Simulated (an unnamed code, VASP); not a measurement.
## Two plane-wave programs on TaAgO3

```
CELL_PARAMETERS angstrom
3.99937 0.00000 0.00000
0.00000 3.99937 0.00000
0.00000 0.00000 3.99937
ATOMIC_POSITIONS crystal
Ta 0.00000 0.00000 0.00000
Ag 0.50000 0.50000 0.50000
O 0.00000 0.00000 0.50000
O 0.00000 0.50000 0.00000
O 0.50000 0.00000 0.00000
```

Alike in both runs: task single point; functional r2SCAN; k mesh 4 × 4 × 4; no spin polarisation.

|  | VASP | unnamed code |
| --- | --- | --- |
| version | VASP 6.6.1 | unnamed code |
| potentials or method | VASP PAW PBE potentials, release 64 (Ta_pv, Ag, O), cutoff 660 eV | plane waves, PAW |
| occupations | gaussian, width 0.01 eV | fixed |
| valence electrons in the cell | 40 | 50 |

|  | VASP | unnamed code | unnamed code less VASP |
| --- | --- | --- | --- |
| gap on the k mesh at the Fermi level (eV) | 2.28 | 2.32 | +0.040 |

VASP's potentials were made for PBE, not for r2SCAN. VASP's potentials hold 40 valence electrons a cell and the unnamed code's 50, so a difference there can come from the potentials and not from the codes.

Neither program's run includes spin-orbit coupling.
